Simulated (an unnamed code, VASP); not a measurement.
# One calculation of Be4H7, two programs

```
Be H
1.0
     2.15471   -7.40452    0.00000
     2.15471    7.40452    0.00000
     0.00000    0.00000    4.67155
Be H
4 7
Direct
  0.09040 0.90960 0.50000
  0.90960 0.09040 0.50000
  0.19147 0.80853 0.00000
  0.80853 0.19147 0.00000
  0.00000 0.00000 0.50000
  0.13308 0.86692 0.76142
  0.13308 0.86692 0.23858
  0.86692 0.13308 0.76142
  0.86692 0.13308 0.23858
  0.00000 0.50000 0.00000
  0.50000 0.00000 0.00000
```

Alike in both runs: functional PBE; k mesh 6 × 6 × 4; occupations gaussian, width 0.1 eV; no spin polarisation.

The unnamed code relaxed the structure, and its values are those at the end. VASP's run is a single point on that final structure, the one shown.

|  | VASP | unnamed code |
| --- | --- | --- |
| version | VASP 6.6.1 | unnamed code |
| potentials or method | VASP PAW PBE potentials, release 64 (Be, H) | scalar-relativistic, plane waves, PAW |
| plane-wave cutoff (eV) | 600 | 420 |
| valence electrons in the cell | 15 | 15 |

The unnamed code gave:

```
gap on the k mesh at the Fermi level (eV) : none
pressure (GPa)                            : 0.0
rms of the force components (eV/Å)        : 0.005
```

Question: What did VASP give for the same quantities?

Answer: gap on the k mesh at the Fermi level (eV): none; pressure (GPa): 0.1; rms of the force components (eV/Å): 0.005.

A gap of «none» marks a metal or a gap that the smearing closes.

How long it took:

|  | unnamed code | VASP |
| --- | --- | --- |
| wall time | 54 s | not given |
| run on | 1 thread | 1 core |
| processor | Arm Neoverse V1 | virtual AMD Turin |
| launch command | `dft run input.yaml --threads 1 --pin off --max-ram 2560MiB --backend cpu --events-out ev --progress --plain --runs-dir out` | `mpirun -np 1 vasp_std > vasp.out` |

Each time is that of a single run on a host shared with other jobs, which can slow it. The unnamed code's time covers its whole relaxation, of 9 steps. The unnamed code was a development build.
